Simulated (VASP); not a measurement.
Write the native input for VASP 6.6.1 that does the following.

```yaml
Task: single point
Functional: PBEsol
Potentials_or_basis: VASP PAW PBE potentials, release 64 (Rh_pv)
Cutoff: 500 eV
k_mesh: 8 × 8 × 8
Occupations: gaussian, width 0.1 eV
Spin: no spin polarisation
Dipole_correction: no
Further_INCAR_settings: ALGO = Normal; EDIFF = 1e-06; NBANDS = 14
```

The structure of Rh lies in POSCAR:

```
Rh
1.0
   -1.5503774062      1.5503774062      1.5503774062
    1.5503774062     -1.5503774062      1.5503774062
    1.5503774062      1.5503774062     -1.5503774062
Rh
1
Direct
    0.0000000000      0.0000000000      0.0000000000
```

This isn't the form of Rh at room conditions, which is fcc.

This cell differs from its parent crystal: Zr replaced by Rh, lengths x 0.887, strained.

The input as run:

INCAR

```
SYSTEM = Rh
ALGO = Normal
EDIFF = 1E-6
ENCUT = 500
GGA = PS
GGA_COMPAT = .False.
ISIF = 2
ISMEAR = 0
LASPH = .True.
LCHARG = .False.
LREAL = .False.
LWAVE = .False.
NBANDS = 14
NELM = 120
PREC = Accurate
SIGMA = 0.1
```

KPOINTS

```
k-points
0
Gamma
  8 8 8
  0 0 0
```

Potentials or basis: VASP PAW PBE potentials, release 64 (Rh_pv).

Launch:

```console
$ cat potpaw_PBE.64/Rh_pv/POTCAR > POTCAR
$ mpirun -np 1 vasp_std > vasp.out
```

It gave:

| Property | Result |
| --- | --- |
| Pressure | -15.9 GPa |
| Band gap on the k mesh | zero (an odd number of electrons rules out a gap without spin polarisation) |

Caveat: the cell differs from its parent crystal (Zr replaced by Rh, lengths x 0.887, strained); the cell stands under tension; the PAW data sets were made with another functional, which shifts forces and pressure a little.

Run time: 9 s on 1 thread of Intel Xeon 8259CL (shared host), peak memory 0.13 GiB.
